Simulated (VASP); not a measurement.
# Ir (P6_3/mmc) in VASP: a series of runs

The runs below take Ir through single point, with r2SCAN.

Program: VASP 6.6.1. These are calculated values, not measurements. Logs are shortened: lines on timing, memory, paths and dates and some standing lists are left out, and cuts for length are marked.

### Step 1. The cell of the first run

The structure is hexagonal, space group P6_3/mmc (No. 194). The conventional cell has a = 2.729 Å, b = 2.729 Å, c = 4.422 Å, α = 90.00°, β = 90.00°, γ = 120.00°. Ir (site symmetry -6m2) has 12 Ir at 2.71 to 2.73 Å within 3.6 Å.

This isn't the form of Ir at room conditions, which is fcc.

### Step 2. Single point, r2SCAN

File POSCAR:

```
Ir
1.0
    2.7292665793      0.0000000000      0.0000000000
   -1.3646332897      2.3636141914      0.0000000000
    0.0000000000      0.0000000000      4.4217407521
Ir
2
Direct
    0.6666666667      0.3333333333      0.7500000000
    0.3333333333      0.6666666667      0.2500000000
```

File INCAR.step1:

```
ALGO = Normal ; EDIFF = 1E-5
ENCUT = 620 ; GGA = PE
GGA_COMPAT = False ; ISMEAR = 0
LASPH = True ; LCHARG = False
LREAL = False ; LWAVE = True
NBANDS = 24 ; NELM = 120
PREC = Accurate ; SIGMA = 0.15
```

File INCAR.step2:

```
ALGO = Normal ; EDIFF = 1E-6
ENCUT = 620 ; GGA_COMPAT = False
ISIF = 2 ; ISMEAR = 0
ISTART = 1 ; LASPH = True
LCHARG = False ; LMIXTAU = True
LREAL = False ; LWAVE = False
METAGGA = R2SCAN ; NBANDS = 24
NELM = 120 ; PREC = Accurate
SIGMA = 0.15
```

File KPOINTS:

```
k-points
0
Gamma
  12 12 8
```

Potentials or basis: VASP PAW PBE potentials, release 64 (Ir_sv_GW).

The run is started by

```
$ cat potpaw_PBE.64/Ir_sv_GW/POTCAR > POTCAR
$ cp INCAR.step1 INCAR
$ mpirun -np 1 vasp_std > vasp.out
$ cp INCAR.step2 INCAR
$ mpirun -np 1 vasp_std > vasp.out
```

OUTCAR:

```text
EDIFF = 1E-6
   ENCUT = 620
   ISIF = 2
   ISMEAR = 0
   ISTART = 1
   LASPH = True
   LREAL = False
   METAGGA = R2SCAN
   NELM = 120
   PREC = Accurate

 ion  position               nearest neighbor table
   1  0.667  0.333  0.750-   2 2.71   2 2.71   2 2.71   2 2.71   2 2.71   2 2.71
   2  0.333  0.667  0.250-   1 2.71   1 2.71   1 2.71   1 2.71   1 2.71   1 2.71

  LATTYP: Found a hexagonal cell.
 ALAT       =     2.7292665793
 C/A-ratio  =     1.6201205062

  Lattice vectors:

 A1 = (   2.7292665793,   0.0000000000,   0.0000000000)
 A2 = (  -1.3646332897,   2.3636141914,   0.0000000000)
 A3 = (   0.0000000000,   0.0000000000,   4.4217407521)

Analysis of symmetry for initial positions (statically):
=====================================================================
 Subroutine PRICEL returns:
 Original cell was already a primitive cell.

 Routine SETGRP: Setting up the symmetry group for a
 hexagonal supercell.

 Subroutine GETGRP returns: Found 24 space group operations
 (whereof 12 operations were pure point group operations)
 out of a pool of 24 trial point group operations.

The static configuration has the point symmetry D_3d.
 The point group associated with its full space group is D_6h.

Analysis of symmetry for dynamics (positions and initial velocities):
=====================================================================
 Subroutine PRICEL returns:
 Original cell was already a primitive cell.

 Routine SETGRP: Setting up the symmetry group for a
 hexagonal supercell.

 Subroutine GETGRP returns: Found 24 space group operations
 (whereof 12 operations were pure point group operations)
 out of a pool of 24 trial point group operations.

The dynamic configuration has the point symmetry D_3d.
 The point group associated with its full space group is D_6h.

 Subroutine INISYM returns: Found 24 space group operations
 (whereof 12 operations are pure point group operations),
 and found     1 'primitive' translations

----------------------------------------------------------------------------------------

                                     Primitive cell

  volume of cell :      28.5244

  direct lattice vectors                    reciprocal lattice vectors
     2.729266579  0.000000000  0.000000000     0.366398800  0.211540446  0.000000000
    -1.364633290  2.363614191  0.000000000     0.000000000  0.423080892  0.000000000
     0.000000000  0.000000000  4.421740752     0.000000000  0.000000000  0.226155276

[... 81 lines left out ...]
   ENCUT  =  620.0 eV  45.57 Ry    6.75 a.u.   5.54  5.54  8.98*2*pi/ulx,y,z
   NELM   =    120;   NELMIN=  2; NELMDL=  0     # of ELM steps
   EDIFF  = 0.1E-05   stopping-criterion for ELM
   LREAL  =      F    real-space projection
   EDIFFG = 0.1E-04   stopping-criterion for IOM
   NSW    =      0    number of steps for IOM
   IBRION =     -1    ionic relax: 0-MD 1-quasi-New 2-CG
   NFREE  =      0    steps in history (QN), initial steepest desc. (CG)
   ISIF   =      2    stress and relaxation
   ISYM   =      2    0-nonsym 1-usesym 2-fastsym
   POTIM  = 0.5000    time-step for ionic-motion
   TEBEG  =    0.0;   TEEND  =   0.0 temperature during run
   PSTRESS=    0.0 pullay stress
   NELECT =      34.0000    total number of electrons
   NUPDOWN=      -1.0000    fix difference up-down
   EMIN   =  10.00;   EMAX   =-10.00  energy-range for DOS
   EFERMI =   0.00;   METHOD = LEGACY
   ISMEAR =     0;   SIGMA  =   0.15  broadening in eV -4-tet -1-fermi 0-gaus
   EFERMI_NEDOS =   21; number of points for ismear=-14 and -15
   IALGO  =     38    algorithm
   IMIX   =      4    mixing-type and parameters
     AMIX     =   0.40;   BMIX     =  1.00
     AMIX_MAG =   1.60;   BMIX_MAG =  1.00
  volume/ion in A,a.u.               =      14.26        96.25
  Fermi-wavevector in a.u.,A,eV,Ry     =   1.735785  3.280158 40.993655  3.012949
  Thomas-Fermi vector in A             =   2.809324
   LORBIT       =      0    0 simple, 1 ext, 2 COOP (PROOUT), +10 PAW based schemes
   METAGGA = R2SCAN    functional components
   LHFCALC =     F    Hartree Fock is set to
   AEXX    =    0.0000 exact exchange contribution
   IVDW    =     0    specifies the selected vdW correction
   LEPSILON=     F    determine dielectric tensor
   LRPA    =     F    only Hartree local field effects (RPA)
 non-spin polarized calculation
 Gauss-broadening in eV      SIGMA  =   0.15
  energy-cutoff  :      620.00
  volume of cell :       28.52
 maximum number of plane-waves:      1026
 NGX is ok and might be reduce to    24

 number of electron      34.0000000 magnetization

 Free energy of the ion-electron system (eV)
  ---------------------------------------------------
  ext. energy  EPLUGINS =         0.00000000
  ---------------------------------------------------
  free energy    TOTEN  =      -105.66212615 eV

  energy without entropy =     -105.63755280  energy(sigma->0) =     -105.64983947

 E-fermi :  12.6449     XC(G=0): -15.8448

 val. band max:       12.6447723841   @ k =   0.2500   0.1667   0.0000
 cond. band min:      12.6713919889   @ k =   0.3333   0.0833   0.0000
 fundamental gap:      0.0266196048
 Fermi energy:        12.6448977737

 k-point     1 :       0.0000    0.0000    0.0000
  band No.  band energies     occupation
      1     -82.5060      2.00000
      2     -82.4308      2.00000
      3     -39.1523      2.00000
      4     -38.4297      2.00000
      5     -38.4297      2.00000
      6     -38.3132      2.00000
[... 637 lines left out ...]
     23      27.2670      0.00000
     24      27.7875      0.00000

 [... further k-points ...]

------------------------ aborting loop because EDIFF is reached ----------------------------------------

  FORCE on cell =-STRESS in cart. coord.  units (eV):
  Direction    XX          YY          ZZ          XY          YZ          ZX
  --------------------------------------------------------------------------------------
  -------------------------------------------------------------------------------------
  Total       -0.2360104     -0.2360104     -0.0121286      0.0000000      0.0000000      0.0000000
  in kB      -13.2564065    -13.2564065     -0.6812470      0.0000000      0.0000000      0.0000000
  external PRESSURE =      -9.0646866 kB  Pullay stress =       0.0000000 kB

 VOLUME and BASIS-vectors are now :
 -----------------------------------------------------------------------------
  energy-cutoff  :      620.00
  volume of cell :       28.52
      direct lattice vectors                 reciprocal lattice vectors
     2.729266579  0.000000000  0.000000000     0.366398800  0.211540446  0.000000000
    -1.364633290  2.363614191  0.000000000     0.000000000  0.423080892  0.000000000
     0.000000000  0.000000000  4.421740752     0.000000000  0.000000000  0.226155276

 POSITION                                       TOTAL-FORCE (eV/Angst)
 -----------------------------------------------------------------------------------
      1.36463      0.78787      3.31631         0.000000     -0.000000      0.000000
     -0.00000      1.57574      1.10544        -0.000000      0.000000      0.000000
 -----------------------------------------------------------------------------------
    total drift:                               -0.000000      0.000000     -0.000000

  FREE ENERGIE OF THE ION-ELECTRON SYSTEM (eV)
  ---------------------------------------------------
  free  energy   TOTEN  =      -105.6621261455 eV

  energy  without entropy=     -105.6375528007  energy(sigma->0) =     -105.64983947
```

OSZICAR.step1:

```text
N       E                     dE             d eps       ncg     rms          rms(c)
DAV:   1     0.396860177287E+03    0.39686E+03   -0.27480E+04  4672   0.177E+03
DAV:   2    -0.891006711377E+01   -0.40577E+03   -0.39319E+03  5512   0.547E+02
DAV:   3    -0.208150579126E+02   -0.11905E+02   -0.11824E+02  5456   0.927E+01
DAV:   4    -0.208648674814E+02   -0.49810E-01   -0.49795E-01  5056   0.659E+00
DAV:   5    -0.208650700877E+02   -0.20261E-03   -0.20257E-03  5632   0.384E-01    0.971E+01
DAV:   6    -0.188933875231E+02    0.19717E+01   -0.34638E+00  4928   0.146E+01    0.503E+01
DAV:   7    -0.187427144617E+02    0.15067E+00   -0.11395E+00  5544   0.782E+00    0.968E+00
DAV:   8    -0.187051825292E+02    0.37532E-01   -0.14989E-01  4824   0.364E+00    0.131E+00
DAV:   9    -0.187045398454E+02    0.64268E-03   -0.24560E-03  5536   0.402E-01    0.778E-01
DAV:  10    -0.187042209150E+02    0.31893E-03   -0.47946E-04  5000   0.265E-01    0.419E-01
DAV:  11    -0.187042249710E+02   -0.40560E-05   -0.79359E-06  3512   0.297E-02
   1 F= -.18704225E+02 E0= -.18691465E+02  d E =-.255197E-01
```

Run time: 3.9 min. Hardware: 1 thread of Intel Xeon Platinum 8259CL at 2.50GHz (Skylake/Cascade Lake), shared host; peak memory 0.22 GiB.

Results:

```
Free energy            : -105.6621 eV
Pressure               : -0.9 GPa
Band gap on the k mesh : zero (bands 17 and 18 overlap by 3.43 eV)
```

Levels at points of the mesh, in eV from the Fermi level:
| k point | band 13 | band 14 | band 15 | band 16 | band 17 | band 18 | band 19 | band 20 | band 21 | band 22 |
| --- | --- | --- | --- | --- | --- | --- | --- | --- | --- | --- |
| (0.00, 0.00, 0.00) | -3.96 | -3.29 | -3.29 | -2.49 | -2.49 | -0.76 | 0.27 | 0.27 | 7.42 | 14.45 |
| (0.50, 0.00, 0.00) | -3.69 | -3.52 | -3.07 | 0.72 | 0.99 | 1.15 | 3.07 | 4.60 | 8.58 | 10.67 |
| (0.00, 0.00, 0.50) | -4.09 | -4.09 | -4.09 | -4.09 | -0.50 | -0.50 | -0.50 | -0.50 | 13.86 | 13.86 |
| (0.50, 0.00, 0.50) | -2.22 | -2.22 | -0.98 | -0.98 | 0.98 | 0.98 | 2.10 | 2.10 | 8.03 | 8.03 |

Caveat: the PAW data sets were made with another functional, which shifts forces and pressure a little; spin-orbit coupling is left out, which moves the levels of the heavy elements.

### Step 3. Single point, r2SCAN

File POSCAR:

```
Ir
1.0
    2.7292665802      0.0000000000      0.0000000000
   -1.3646332901      2.3636141922      0.0000000000
    0.0000000000      0.0000000000      8.8434814990
Ir
4
Direct
    0.6666666667      0.3333333333      0.3750000000
    0.6666666667      0.3333333333      0.8750000000
    0.3333333333      0.6666666667      0.1250000000
    0.3333333333      0.6666666667      0.6250000000
```

File INCAR.step1:

```
SYSTEM = Ir
  ALGO = Normal
  EDIFF = 1E-5
  ENCUT = 620
  GGA = PE
  GGA_COMPAT = .False.
  ISMEAR = 0
  LASPH = .True.
  LCHARG = .False.
  LREAL = .False.
  LWAVE = .True.
  NBANDS = 42
  NELM = 120
  PREC = Accurate
  SIGMA = 0.15
```

File INCAR.step2:

```
SYSTEM = Ir
  ALGO = Normal
  EDIFF = 1E-6
  ENCUT = 620
  GGA_COMPAT = .False.
  ISIF = 2
  ISMEAR = 0
  ISTART = 1
  LASPH = .True.
  LCHARG = .False.
  LMIXTAU = .True.
  LREAL = .False.
  LWAVE = .False.
  METAGGA = R2SCAN
  NBANDS = 42
  NELM = 120
  PREC = Accurate
  SIGMA = 0.15
```

File KPOINTS:

```
k-points
0
Gamma
  12 12 4
  0 0 0
```

Potentials or basis: VASP PAW PBE potentials, release 64 (Ir_sv_GW).

The run is started by

```
$ cat potpaw_PBE.64/Ir_sv_GW/POTCAR > POTCAR
$ cp INCAR.step1 INCAR
$ mpirun -np 1 vasp_std > vasp.out
$ cp INCAR.step2 INCAR
$ mpirun -np 1 vasp_std > vasp.out
```

OUTCAR:

```text
SYSTEM = Ir
   EDIFF = 1E-6
   ENCUT = 620
   ISIF = 2
   ISMEAR = 0
   ISTART = 1
   LASPH = .True.
   LREAL = .False.
   METAGGA = R2SCAN
   NELM = 120
   PREC = Accurate

 ion  position               nearest neighbor table
   1  0.667  0.333  0.375-   3 2.71   4 2.71   3 2.71   4 2.71   3 2.71   4 2.71
   2  0.667  0.333  0.875-   3 2.71   4 2.71   3 2.71   4 2.71   3 2.71   4 2.71
   3  0.333  0.667  0.125-   1 2.71   2 2.71   1 2.71   2 2.71   1 2.71   2 2.71
   4  0.333  0.667  0.625-   1 2.71   2 2.71   1 2.71   2 2.71   1 2.71   2 2.71

  LATTYP: Found a hexagonal cell.
 ALAT       =     2.7292665802
 C/A-ratio  =     3.2402410095

  Lattice vectors:

 A1 = (   2.7292665802,   0.0000000000,   0.0000000000)
 A2 = (  -1.3646332901,   2.3636141922,   0.0000000000)
 A3 = (   0.0000000000,   0.0000000000,   8.8434814990)

Analysis of symmetry for initial positions (statically):
=====================================================================
 Subroutine PRICEL returns following result:

  LATTYP: Found a hexagonal cell.
[... 191 lines left out ...]

  energy without entropy =     -211.27515815  energy(sigma->0) =     -211.29973152

 E-fermi :  12.6449     XC(G=0): -15.8448

 val. band max:       12.6447828852   @ k =   0.2500   0.1667   0.0000
 cond. band min:      12.6714031536   @ k =   0.3333   0.0833   0.0000
 fundamental gap:      0.0266202684
 Fermi energy:        12.6449090950

 k-point     1 :       0.0000    0.0000    0.0000
  band No.  band energies     occupation
      1     -82.5060      2.00000
      2     -82.4687      2.00000
      3     -82.4687      2.00000
      4     -82.4308      2.00000
      5     -39.1523      2.00000
      6     -38.7416      2.00000
[... 1069 lines left out ...]
     41      21.5435      0.00000
     42      23.2788      0.00000

 [... further k-points ...]

------------------------ aborting loop because EDIFF is reached ----------------------------------------

  FORCE on cell =-STRESS in cart. coord.  units (eV):
  Direction    XX          YY          ZZ          XY          YZ          ZX
  --------------------------------------------------------------------------------------
  -------------------------------------------------------------------------------------
  Total       -0.4720752     -0.4720752     -0.0274810      0.0000000      0.0000000      0.0000000
  in kB      -13.2579368    -13.2579368     -0.7717863      0.0000000      0.0000000      0.0000000
  external PRESSURE =      -9.0958866 kB  Pullay stress =       0.0000000 kB

 VOLUME and BASIS-vectors are now :
 -----------------------------------------------------------------------------
  energy-cutoff  :      620.00
  volume of cell :       57.05
      direct lattice vectors                 reciprocal lattice vectors
     2.729266580  0.000000000  0.000000000     0.366398800  0.211540446  0.000000000
    -1.364633290  2.363614192  0.000000000     0.000000000  0.423080892  0.000000000
     0.000000000  0.000000000  8.843481499     0.000000000  0.000000000  0.113077638

 POSITION                                       TOTAL-FORCE (eV/Angst)
 -----------------------------------------------------------------------------------
      1.36463      0.78787      3.31631        -0.000000      0.000000      0.000000
      1.36463      0.78787      7.73805        -0.000000      0.000000      0.000000
     -0.00000      1.57574      1.10544         0.000000     -0.000000     -0.000000
     -0.00000      1.57574      5.52718         0.000000      0.000000     -0.000000
 -----------------------------------------------------------------------------------
    total drift:                                0.000000     -0.000000      0.000000

  FREE ENERGIE OF THE ION-ELECTRON SYSTEM (eV)
  ---------------------------------------------------
  free  energy   TOTEN  =      -211.3243048957 eV

  energy  without entropy=     -211.2751581496  energy(sigma->0) =     -211.29973152
```

OUTCAR.step1:

```text
SYSTEM = Ir
   EDIFF = 1E-5
   ENCUT = 620
   GGA = PE
   ISMEAR = 0
   LASPH = .True.
   LREAL = .False.
   NELM = 120
[... 1328 lines left out ...]
      1.36463      0.78787      7.73805         0.000000      0.000000     -0.000000
     -0.00000      1.57574      1.10544        -0.000000     -0.000000      0.000000
     -0.00000      1.57574      5.52718        -0.000000     -0.000000      0.000000
 -----------------------------------------------------------------------------------
    total drift:                                0.000000     -0.000000      0.000000

  FREE ENERGIE OF THE ION-ELECTRON SYSTEM (eV)
  ---------------------------------------------------
  free  energy   TOTEN  =       -37.4085021303 eV

  energy  without entropy=      -37.3574626996  energy(sigma->0) =      -37.38298241
```

It took 8 min on 1 thread of Intel Xeon Platinum 8259CL at 2.50GHz (Skylake/Cascade Lake), shared host; peak memory 0.29 GiB.

What came out:

| Item | Value |
| --- | --- |
| Free energy | -211.3243 eV |
| Pressure | -0.9 GPa |
| Band gap on the k mesh | zero (bands 34 and 35 overlap by 2.74 eV) |

Caveat: the PAW data sets were made with another functional, which shifts forces and pressure a little; spin-orbit coupling is left out, which moves the levels of the heavy elements.

The gap in the log of VASP goes by the Fermi energy; the results here count the filled bands.